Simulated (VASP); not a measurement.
# Cu (I4/mmm) in VASP: single point with PBEsol

Aim: the single point of Cu with PBEsol.

Program: VASP 6.6.1. These are calculated values, not measurements. Logs are shortened: lines on timing, memory, paths and dates and some standing lists are left out, and cuts for length are marked.

### Step 1. The cell of the first run

The structure is tetragonal, space group I4/mmm (No. 139). The conventional cell has a = 2.886 Å, b = 2.886 Å, c = 2.752 Å, α = 90.00°, β = 90.00°, γ = 90.00°. Cu (site symmetry 4/mmm) has 14 Cu at 2.46 to 2.89 Å within 3.2 Å.

### Step 2. Single point, PBEsol

INCAR reads:

```
PREC     = Accurate       # precision mode
ENCUT    = 520            # plane-wave cutoff, eV
EDIFF    = 1E-7           # SCF threshold, eV
ISMEAR   = 0              # smearing method
SIGMA    = 0.15           # smearing width, eV
LREAL    = F              # projectors in reciprocal space
LASPH    = T              # aspherical terms in the spheres
NELM     = 60             # most SCF steps
ALGO     = Fast           # electronic algorithm
ISIF     = 2              # what is computed and relaxed
LWAVE    = F              # write WAVECAR
LCHARG   = T              # write CHGCAR
GGA      = PS             # functional
LELF     = T              # ELF
LVHAR    = T            
NBANDS   = 18             # bands
```

KPOINTS reads:

```
Automatic mesh
0
Gamma
  20 20 12
```

POSCAR reads:

```
Cu
1.0
    1.4427933200     -1.4427933200     -1.3760814500
    1.4427933200      1.4427933200     -1.3760814500
    2.8855866400      0.0000000000      2.7521629000
Cu
2
Direct
    0.0000000000      0.0000000000      0.0000000000
    0.5000000000      0.5000000000      0.5000000000
```

Potentials or basis: VASP PAW PBE potentials, release 64 (Cu).

Launch:

```
cat potpaw_PBE.64/Cu/POTCAR > POTCAR
mpirun -np 1 vasp_std > vasp.out
```

OUTCAR:

```text
PREC = Accurate
   ENCUT = 520
   EDIFF = 1E-7
   ISMEAR = 0
   LREAL = F
   LASPH = T
   NELM = 60
   ISIF = 2
   GGA = PS

 ion  position               nearest neighbor table
   1  0.000  0.000  0.000-   2 2.46   2 2.46   2 2.46   2 2.46   2 2.75   2 2.75
   2  0.500  0.500  0.500-   1 2.46   1 2.46   1 2.46   1 2.46   1 2.75   1 2.75

  LATTYP: Found a base centered monoclinic cell.
 ALAT       =     3.9876071628
 B/A-ratio  =     0.7236386440
 C/A-ratio  =     1.0000000000
 COS(beta)  =    -0.0473057741

  Lattice vectors:

 A1 = (  -1.4427933200,   1.4427933200,   1.3760814500)
 A2 = (  -1.4427933200,  -1.4427933200,   1.3760814500)
 A3 = (   2.8855866400,   0.0000000000,   2.7521629000)

Analysis of symmetry for initial positions (statically):
=====================================================================
 Subroutine PRICEL returns following result:

  LATTYP: Found a body centered tetragonal cell.
 ALAT       =     2.8855866400
 C/A-ratio  =     0.9537620052

  Lattice vectors:

 A1 = (   1.4427933200,   1.4427933200,   1.3760814500)
 A2 = (  -1.4427933200,  -1.4427933200,   1.3760814500)
 A3 = (   1.4427933200,  -1.4427933200,  -1.3760814500)

   2 primitive cells build up your supercell.

 Routine SETGRP: Setting up the symmetry group for a
 base centered monoclinic supercell.

 Subroutine GETGRP returns: Found  4 space group operations
 (whereof  4 operations were pure point group operations)
 out of a pool of  4 trial point group operations.

The static configuration has the point symmetry C_2h.

Analysis of symmetry for dynamics (positions and initial velocities):
=====================================================================
 Subroutine PRICEL returns following result:

  LATTYP: Found a body centered tetragonal cell.
 ALAT       =     2.8855866400
 C/A-ratio  =     0.9537620052

  Lattice vectors:

 A1 = (   1.4427933200,   1.4427933200,   1.3760814500)
 A2 = (  -1.4427933200,  -1.4427933200,   1.3760814500)
 A3 = (   1.4427933200,  -1.4427933200,  -1.3760814500)

   2 primitive cells build up your supercell.

 Routine SETGRP: Setting up the symmetry group for a
 base centered monoclinic supercell.

 Subroutine GETGRP returns: Found  4 space group operations
 (whereof  4 operations were pure point group operations)
 out of a pool of  4 trial point group operations.

The dynamic configuration has the point symmetry C_2h.

 Subroutine INISYM returns: Found  4 space group operations
 (whereof  4 operations are pure point group operations),
 and found     2 'primitive' translations

----------------------------------------------------------------------------------------

                                     Primitive cell

  volume of cell :      11.4581

  direct lattice vectors                    reciprocal lattice vectors
     1.442793320  1.442793320  1.376081450     0.346549983  0.000000000  0.363350585
    -1.442793320 -1.442793320  1.376081450    -0.000000000 -0.346549983  0.363350585
     1.442793320 -1.442793320 -1.376081450     0.346549983 -0.346549983  0.000000000

  length of vectors
     2.461078074  2.461078074  2.461078074     0.502116060  0.502116060  0.490095685

  position of ions in fractional coordinates (direct lattice)
     0.000000000  0.000000000  0.000000000

  ion indices of the primitive-cell ions
   primitive index   ion index
                 1           1

----------------------------------------------------------------------------------------

 KPOINTS: Automatic mesh

Automatic generation of k-mesh.
 Grid dimensions read from file:
 generate k-points for:   20   20   12

 Generating k-lattice:

  Cartesian coordinates                     Fractional coordinates (reciprocal lattice)
     0.008663750 -0.017327499 -0.009083765     0.050000000 -0.000000000  0.000000000
     0.008663750  0.017327499 -0.009083765    -0.000000000  0.050000000  0.000000000
     0.014439583  0.000000000  0.015139608     0.000000000  0.000000000  0.083333333

  Length of vectors
     0.021396672  0.021396672  0.020921503

  Shift w.r.t. Gamma in fractional coordinates (k-lattice)
     0.000000000  0.000000000  0.000000000

 Subroutine IBZKPT returns following result:
 ===========================================

 Found   1272 irreducible k-points:

 Following reciprocal coordinates:
            Coordinates               Weight
  0.000000  0.000000  0.000000      1.000000
  0.050000 -0.000000  0.000000      4.000000
  0.100000 -0.000000  0.000000      4.000000
  0.150000 -0.000000  0.000000      4.000000
  0.200000 -0.000000  0.000000      4.000000
  0.250000 -0.000000  0.000000      4.000000
[... 16 lines left out ...]
 -0.400000  0.050000 -0.000000      4.000000
 -0.350000  0.050000 -0.000000      4.000000
 [... further k-points ...]
   k-points           NKPTS =   1272   k-points in BZ     NKDIM =   1272   number of bands    NBANDS=     18
   number of dos      NEDOS =    301   number of ions     NIONS =      2
   total plane-waves  NPLWV =   9720
   dimension x,y,z NGX =    18 NGY =   18 NGZ =   30
   dimension x,y,z NGXF=    36 NGYF=   36 NGZF=   60
   ions per type =               2
   NGX,Y,Z   is equivalent  to a cutoff of  12.16, 12.16, 12.51 a.u.
   NGXF,Y,Z  is equivalent  to a cutoff of  24.32, 24.32, 25.01 a.u.
 SYSTEM =  unknown system
   PREC   = accura    normal or accurate (medium, high low for compatibility)
   ISTART =      0    job   : 0-new  1-cont  2-samecut
   ICHARG =      2    charge: 1-file 2-atom 10-const
   ISPIN  =      1    spin polarized calculation?
   LNONCOLLINEAR =      F non collinear calculations
   LSORBIT =      F    spin-orbit coupling
   LASPH  =      T    aspherical Exc in radial PAW
   ENCUT  =  520.0 eV  38.22 Ry    6.18 a.u.   4.58  4.58  7.41*2*pi/ulx,y,z
   NELM   =     60;   NELMIN=  2; NELMDL= -5     # of ELM steps
   EDIFF  = 0.1E-06   stopping-criterion for ELM
   LREAL  =      F    real-space projection
   EDIFFG = 0.1E-05   stopping-criterion for IOM
   NSW    =      0    number of steps for IOM
   IBRION =     -1    ionic relax: 0-MD 1-quasi-New 2-CG
   NFREE  =      0    steps in history (QN), initial steepest desc. (CG)
   ISIF   =      2    stress and relaxation
   ISYM   =      2    0-nonsym 1-usesym 2-fastsym
   POTIM  = 0.5000    time-step for ionic-motion
   TEBEG  =    0.0;   TEEND  =   0.0 temperature during run
   PSTRESS=    0.0 pullay stress
   NELECT =      22.0000    total number of electrons
   NUPDOWN=      -1.0000    fix difference up-down
   EMIN   =  10.00;   EMAX   =-10.00  energy-range for DOS
   EFERMI =   0.00;   METHOD = LEGACY
   ISMEAR =     0;   SIGMA  =   0.15  broadening in eV -4-tet -1-fermi 0-gaus
   EFERMI_NEDOS =   21; number of points for ismear=-14 and -15
   IALGO  =     68    algorithm
   IMIX   =      4    mixing-type and parameters
     AMIX     =   0.40;   BMIX     =  1.00
     AMIX_MAG =   1.60;   BMIX_MAG =  1.00
  volume/ion in A,a.u.               =      11.46        77.32
  Fermi-wavevector in a.u.,A,eV,Ry     =   1.614984  3.051878 35.486359  2.608174
  Thomas-Fermi vector in A             =   2.709805
   LORBIT       =      0    0 simple, 1 ext, 2 COOP (PROOUT), +10 PAW based schemes
   GGA     = PS    functional components
   LHFCALC =     F    Hartree Fock is set to
   AEXX    =    0.0000 exact exchange contribution
   IVDW    =     0    specifies the selected vdW correction
   LEPSILON=     F    determine dielectric tensor
   LRPA    =     F    only Hartree local field effects (RPA)
 non-spin polarized calculation
 RMM-DIIS sequential band-by-band and
 Gauss-broadening in eV      SIGMA  =   0.15
  energy-cutoff  :      520.00
  volume of cell :       22.92
 maximum number of plane-waves:       636
   NGX =  9   NGY =  9   NGZ = 15

 number of electron      22.0000013 magnetization

 Free energy of the ion-electron system (eV)
  ---------------------------------------------------
  ext. energy  EPLUGINS =         0.00000000
  ---------------------------------------------------
  free energy    TOTEN  =        -8.54392842 eV

  energy without entropy =       -8.53600283  energy(sigma->0) =       -8.53996562

 E-fermi :   7.7703     XC(G=0): -13.0868

 val. band max:        7.7696318193   @ k =   0.5000   0.3500   0.0833
 cond. band min:       7.7738702367   @ k =   0.5000   0.1500   0.1667
 fundamental gap:      0.0042384173
 Fermi energy:         7.7703330137

 k-point     1 :       0.0000    0.0000    0.0000
  band No.  band energies     occupation
      1      -1.8364      2.00000
      2       2.5763      2.00000
      3       3.7531      2.00000
      4       4.4524      2.00000
      5       4.6489      2.00000
      6       4.6492      2.00000
[... 10 lines left out ...]
     17      32.2344      0.00000
     18      32.6348      0.00000

 k-point     2 :       0.0500   -0.0000    0.0000
  band No.  band energies     occupation
      1      -1.7635      2.00000
      2       2.6176      2.00000
      3       3.7616      2.00000
      4       4.4552      2.00000
      5       4.6409      2.00000
      6       4.6698      2.00000
[... 10 lines left out ...]
     17      31.8338      0.00000
     18      32.6322      0.00000

 k-point     3 :       0.1000   -0.0000    0.0000
  band No.  band energies     occupation
      1      -1.5463      2.00000
      2       2.7367      2.00000
      3       3.7844      2.00000
      4       4.4512      2.00000
      5       4.6166      2.00000
      6       4.7418      2.00000
[... 10 lines left out ...]
     17      30.6211      0.00000
     18      31.5887      0.00000

 k-point     4 :       0.1500   -0.0000    0.0000
  band No.  band energies     occupation
      1      -1.1894      2.00000
      2       2.9204      2.00000
      3       3.8145      2.00000
      4       4.4247      2.00000
      5       4.5761      2.00000
      6       4.8750      2.00000
[... 375 lines left out ...]
      4       3.9755      2.00000
      5       4.2034      2.00000
      6       4.3547      2.00000
[... 10 lines left out ...]
     17      23.2496      0.00000
     18      27.9541      0.00000

 k-point    23 :      -0.4000    0.0500   -0.0000
  band No.  band energies     occupation
      1       2.3003      2.00000
      2       3.4641      2.00000
      3       3.9071      2.00000
      4       4.0722      2.00000
      5       4.2105      2.00000
      6       4.3580      2.00000
[... 10 lines left out ...]
     17      22.9195      0.00000
     18      28.4551      0.00000

 k-point    24 :      -0.3500    0.0500   -0.0000
  band No.  band energies     occupation
      1       1.6154      2.00000
      2       3.5160      2.00000
      3       3.9810      2.00000
      4       4.1437      2.00000
      5       4.1839      2.00000
      6       4.3739      2.00000
[... 10 lines left out ...]
     17      22.7190      0.00000
     18      29.0646      0.00000

 [... further k-points ...]

------------------------ aborting loop because EDIFF is reached ----------------------------------------

  FORCE on cell =-STRESS in cart. coord.  units (eV):
  Direction    XX          YY          ZZ          XY          YZ          ZX
  --------------------------------------------------------------------------------------
  -------------------------------------------------------------------------------------
  Total        0.0189106      0.0365841     -0.0009422      0.0000000      0.0000000      0.0144846
  in kB        1.3221249      2.5577644     -0.0658746      0.0000000      0.0000000      1.0126852
  external PRESSURE =       1.2713382 kB  Pullay stress =       0.0000000 kB

 VOLUME and BASIS-vectors are now :
 -----------------------------------------------------------------------------
  energy-cutoff  :      520.00
  volume of cell :       22.92
      direct lattice vectors                 reciprocal lattice vectors
     1.442793320 -1.442793320 -1.376081450     0.173274991 -0.346549983 -0.181675293
     1.442793320  1.442793320 -1.376081450     0.173274991  0.346549983 -0.181675293
     2.885586640  0.000000000  2.752162900     0.173274991  0.000000000  0.181675293

 POSITION                                       TOTAL-FORCE (eV/Angst)
 -----------------------------------------------------------------------------------
      0.00000      0.00000      0.00000        -0.000000      0.000000     -0.000000
      2.88559      0.00000      0.00000         0.000000     -0.000000      0.000000
 -----------------------------------------------------------------------------------
    total drift:                               -0.000000     -0.000000     -0.000000

  FREE ENERGIE OF THE ION-ELECTRON SYSTEM (eV)
  ---------------------------------------------------
  free  energy   TOTEN  =        -8.5439284215 eV

  energy  without entropy=       -8.5360028271  energy(sigma->0) =       -8.53996562
```

Wall time 3.1 min (1 thread of Intel Xeon 6975P-C (Granite Rapids), shared host); peak memory 0.5 GiB.

What came out:

```
Free energy            : -8.5439 eV
Pressure               : 0.1 GPa
Band gap on the k mesh : zero (bands 11 and 12 overlap by 6.63 eV)
```

Stress tensor (GPa, compression positive):
```
 0.13  0.00  0.10
 0.00  0.26  0.00
 0.10  0.00 -0.01
```

Caveat: the PAW data sets were made with another functional, which shifts forces and pressure a little.
